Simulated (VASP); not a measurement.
Input of a VASP 6.6.1 run:

INCAR

```
SYSTEM = Al16N16F
  PREC = Accurate
  ENCUT = 520
  EDIFF = 1E-7
  ISMEAR = 0
  SIGMA = 0.01
  LREAL = Auto
  LASPH = .True.
  NELM = 150
  ALGO = Normal
  ISIF = 2
  LWAVE = .False.
  LCHARG = .False.
  ISPIN = 2
  MAGMOM = 0 0 0 0 0 0 0 0 0 0 0 0 0 0 0 0 0.02 0.04 0.02 0.01 0 0.28 0.05 0 0.08 0.02 0.01 0.04 0.04 0.1 0.01 0.02 0.12
  LORBIT = 11
  NUPDOWN = 1.0
  GGA = PE
  IBRION = 2
  NSW = 100
  EDIFFG = -0.03
```

KPOINTS

```
Automatic mesh
0
Gamma
  1 1 1
  0.25 0.25 0.25
```

The input POSCAR:

```
Al16N16F
1.0
    6.2595139100      0.0000000600      0.0000000000
   -3.1297570100      5.4208980300      0.0000000000
    0.0000000000      0.0000000000     10.0348065900
Al N F
16 16 1
Direct
    0.3333333300      0.1666666700      0.2496176900
    0.1666666700      0.3333333300      0.4996176900
    0.3333333300      0.1666666700      0.7496176900
    0.1666666700      0.3333333300      0.9996176900
    0.3333333300      0.6666666700      0.2496176900
    0.1666666700      0.8333333300      0.4996176900
    0.3333333300      0.6666666700      0.7496176900
    0.1666666700      0.8333333300      0.9996176900
    0.8333333300      0.1666666700      0.2496176900
    0.6666666700      0.3333333300      0.4996176900
    0.8333333300      0.1666666700      0.7496176900
    0.6666666700      0.3333333300      0.9996176900
    0.8333333300      0.6666666700      0.2496176900
    0.6666666700      0.8333333300      0.4996176900
    0.8333333300      0.6666666700      0.7496176900
    0.6666666700      0.8333333300      0.9996176900
    0.3333333300      0.1666666700      0.4403823100
    0.1666666700      0.3333333300      0.1903823100
    0.3333333300      0.1666666700      0.9403823100
    0.1666666700      0.3333333300      0.6903823100
    0.3333333300      0.6666666700      0.4403823100
    0.1666666700      0.8333333300      0.1903823100
    0.3333333300      0.6666666700      0.9403823100
    0.1666666700      0.8333333300      0.6903823100
    0.8333333300      0.1666666700      0.4403823100
    0.6666666700      0.3333333300      0.1903823100
    0.8333333300      0.1666666700      0.9403823100
    0.6666666700      0.3333333300      0.6903823100
    0.8333333300      0.6666666700      0.4403823100
    0.6666666700      0.8333333300      0.1903823100
    0.8333333300      0.6666666700      0.9403823100
    0.6666666700      0.8333333300      0.6903823100
    0.0000000000      0.0000000000      0.3450000000
```

Potentials or basis: VASP PAW PBE potentials, release 64 (Al, N, F).

Command:

```sh
$ cat potpaw_PBE.64/Al/POTCAR potpaw_PBE.64/N/POTCAR potpaw_PBE.64/F/POTCAR > POTCAR
$ mpirun -np 1 vasp_std > vasp.out
```

(1) Predict the energy gained by relaxing.

Results:

(1) 40.7 meV/atom.

Caveat: the k points lie up to 0.58 Å⁻¹ apart; the total moment is fixed, so each spin has its own Fermi level and the state may be an excited one.

Run time: the PBE relaxation behind this (33 atoms in its input) took 2.3 h (wall time) on one MPI rank of Intel Xeon Platinum 8259CL (Skylake/Cascade Lake). The host was shared with other jobs, which can slow a run.
